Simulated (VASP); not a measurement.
## KBr: single point with PBE

The system is KBr.

```
CELL_PARAMETERS angstrom
0.00000 3.72164 3.72164
3.72164 0.00000 3.72164
3.72164 3.72164 0.00000
ATOMIC_POSITIONS crystal
K 0.00000 0.00000 0.00000
Br 0.25000 0.25000 0.25000
```

```json
{
 "Program": "VASP 6.6.1",
 "Task": "single point",
 "Functional": "PBE",
 "Potentials or basis": "VASP PAW PBE potentials, release 64 (K_sv, Br)",
 "Cutoff": "520 eV",
 "k mesh": "6 × 6 × 6",
 "Occupations": "fermi-dirac, width 0.02 eV",
 "Spin": "no spin polarisation"
}
```

The pressure is 0.0 GPa and the band gap on the k mesh is 4.23 eV (least direct gap 4.25 eV).

Levels at points of the mesh, in eV from the valence-band top:
| k point | band 4 | band 5 | band 6 | band 7 | band 8 | band 9 | band 10 | band 11 | band 12 | band 13 |
| --- | --- | --- | --- | --- | --- | --- | --- | --- | --- | --- |
| (0.00, 0.00, 0.00) | -11.35 | -11.35 | -0.01 | -0.01 | -0.01 | 4.23 | 8.57 | 8.57 | 9.52 | 9.52 |
| (0.50, 0.00, 0.00) | -11.36 | -11.14 | -0.38 | 0.00 | 0.00 | 6.45 | 6.90 | 8.15 | 8.15 | 9.52 |
| (0.50, 0.50, 0.00) | -11.37 | -11.08 | -0.42 | -0.02 | -0.02 | 6.04 | 7.14 | 8.75 | 9.38 | 9.38 |

Wall time 34 s on 1 thread of Intel(R) Xeon(R) 6975P-C (Granite Rapids) (shared host), peak memory 0.23 GiB.

Caveat: the structure was generated, so it needn't be the stable form of KBr. A k mesh can miss the band edges.
